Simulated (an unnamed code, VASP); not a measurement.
**BaTiO3: VASP beside the unnamed code**

The input POSCAR:

```
BaTiO3
1.0
   -3.9869973600     -3.9869973600      0.0000000000
   -3.9869973600      3.9869973600      0.0000000000
    0.0000000000      0.0000000000     -3.9869973600
Ba Ti O
2 2 6
Direct
    0.0000000000      0.0000000000      0.0000000000
    0.5000000000      0.5000000000      0.0000000000
    0.0000000000      0.5000000000      0.5000000000
    0.5000000000      0.0000000000      0.5000000000
    0.0000000000      0.5000000000      0.0000000000
    0.5000000000      0.0000000000      0.0000000000
    0.7500000000      0.2500000000      0.5000000000
    0.2500000000      0.7500000000      0.5000000000
    0.7500000000      0.7500000000      0.5000000000
    0.2500000000      0.2500000000      0.5000000000
```

File INCAR.step1:

```
ALGO = Normal
EDIFF = 1E-4
ENCUT = 520
GGA = PE
ISMEAR = -1
LASPH = True
LCHARG = False
LREAL = False
LWAVE = True
NBANDS = 51
NELM = 100
PREC = Accurate
SIGMA = 0.1
```

File INCAR.step2:

```
ALGO = Normal
EDIFF = 1E-6
ENCUT = 520
ISIF = 2
ISMEAR = -1
ISTART = 1
LASPH = True
LCHARG = False
LMIXTAU = True
LREAL = False
LWAVE = False
METAGGA = R2SCAN
NBANDS = 51
NELM = 100
PREC = Accurate
SIGMA = 0.1
```

KPOINTS

```
k-points
0
Gamma
  5 5 7
```

Input for the unnamed code:

```yaml
crystal:
  lattice:
    - [3.98699736, 3.98699736, 0.0]
    - [3.98699736, -3.98699736, 0.0]
    - [0.0, 0.0, 3.98699736]
  atoms:
    - { symbol: Ba, position: [0.0, 0.0, 0.0] }
    - { symbol: Ba, position: [0.5, 0.5, 0.0] }
    - { symbol: Ti, position: [0.0, 0.5, 0.5] }
    - { symbol: Ti, position: [0.5, 0.0, 0.5] }
    - { symbol: O, position: [0.0, 0.5, 0.0] }
    - { symbol: O, position: [0.5, 0.0, 0.0] }
    - { symbol: O, position: [0.25, 0.75, 0.5] }
    - { symbol: O, position: [0.75, 0.25, 0.5] }
    - { symbol: O, position: [0.25, 0.25, 0.5] }
    - { symbol: O, position: [0.75, 0.75, 0.5] }
  symmetry: { tolerance: 0.0003 }
kpoints:
  mp_grid: { grid: [5, 5, 7], shift: [0, 0, 0] }
  band_path:
    path:
      - [0.0, 0.0, 0.0]
      - [0.5, -0.5, 0.0]
      - [1.0, 0.0, 0.0]
      - [0.0, 0.0, 0.0]
      - [1.0, 0.0, 0.5]
      - [0.5, -0.5, 0.0]
      - [1.0, 0.0, 0.5]
      - [1.0, 0.0, 0.0]
    npoints: 8
magnetization:
  spin_polarized: false
scf:
  occupations: { method: fermi_dirac }
  lower_state_search: "off"
  max_iter: 200
hamiltonian:
  pseudopotentials: { kind: paw }
  xc: r2scan
basis:
  ecutwfc: 500
  fft_grid_basis: typed
output:
  forces: true
  stress: true
  eigenvalues: true
  bader: true
  populations: true
  elf: true
  write_potential: true
  volumetric_format: npy
  dos:
    e_range: [-12, 8]
    de: 0.05
    projected: { site_lists: { Ba: [Ba], O: [O], Ti: [Ti] } }
checkpoint:
  read: saved_state
```

Alike in both runs: task single point; functional r2SCAN; k mesh 5 × 5 × 7; no spin polarisation.

|  | VASP | unnamed code |
| --- | --- | --- |
| version | VASP 6.6.1 | unnamed code |
| potentials or method | VASP PAW PBE potentials, release 64 (Ba_sv, Ti_sv, O) | PAW plane waves |
| plane-wave cutoff (eV) | 520 | 500 |
| occupations | fermi-dirac, width 0.1 eV | fermi-dirac |
| valence electrons in the cell | 80 | 80 |

```csv
,VASP,unnamed code,unnamed code less VASP
pressure (GPa),3.0,1.0,-2.00
```

VASP's potentials were made for PBE, not for r2SCAN.

Spin-orbit coupling is off throughout.
